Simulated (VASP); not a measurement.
Here is a VASP 6.6.1 calculation.

POSCAR

```
RbZnCl3
1.0
    4.8881849091      0.0000000000      0.0000000000
    0.0000000000      4.8881849091      0.0000000000
    0.0000000000      0.0000000000      4.8881849091
Rb Zn Cl
1 1 3
Direct
    0.0000000000      0.0000000000      0.0000000000
    0.5000000000      0.5000000000      0.5000000000
    0.5000000000      0.5000000000      0.0000000000
    0.5000000000      0.0000000000      0.5000000000
    0.0000000000      0.5000000000      0.5000000000
```

Contents of INCAR.step1:

```
PREC = Accurate ; ENCUT = 550
ISMEAR = 0 ; SIGMA = 0.01
LREAL = False ; LASPH = True
NELM = 120 ; NBANDS = 29
GGA = PE ; ALGO = Normal
EDIFF = 1E-5 ; LWAVE = True
LCHARG = False ; GGA_COMPAT = False
```

File INCAR.step2:

```
PREC = Accurate ; ENCUT = 550
EDIFF = 1E-6 ; ISMEAR = 0
SIGMA = 0.01 ; LREAL = False
LASPH = True ; NELM = 120
ALGO = Normal ; ISIF = 2
LWAVE = False ; LCHARG = False
METAGGA = R2SCAN ; LMIXTAU = True
NBANDS = 29 ; ISTART = 1
GGA_COMPAT = False
```

File KPOINTS:

```
regular mesh
0
Gamma
  4 4 4
```

Potentials or basis: VASP PAW PBE potentials, release 64 (Rb_sv, Zn, Cl).

The run is started by

```bash
$ cat potpaw_PBE.64/Rb_sv/POTCAR potpaw_PBE.64/Zn/POTCAR potpaw_PBE.64/Cl/POTCAR > POTCAR
$ cp INCAR.step1 INCAR
$ mpirun -np 1 vasp_std > vasp.out
$ cp INCAR.step2 INCAR
$ mpirun -np 1 vasp_std > vasp.out
```

What does it give for the pressure?

1.4 GPa.

What does it give for the band gap on the k mesh?

2.30 eV (least direct gap 2.75 eV).

Caveat: the PAW data sets were made with another functional, which shifts forces and pressure a little. A k mesh can miss the band edges.

The r2SCAN single point behind this (5 atoms in its input) took 1.9 min of wall time on one MPI rank of Intel Xeon (Emerald Rapids). The host was shared with other jobs, which can slow a run.
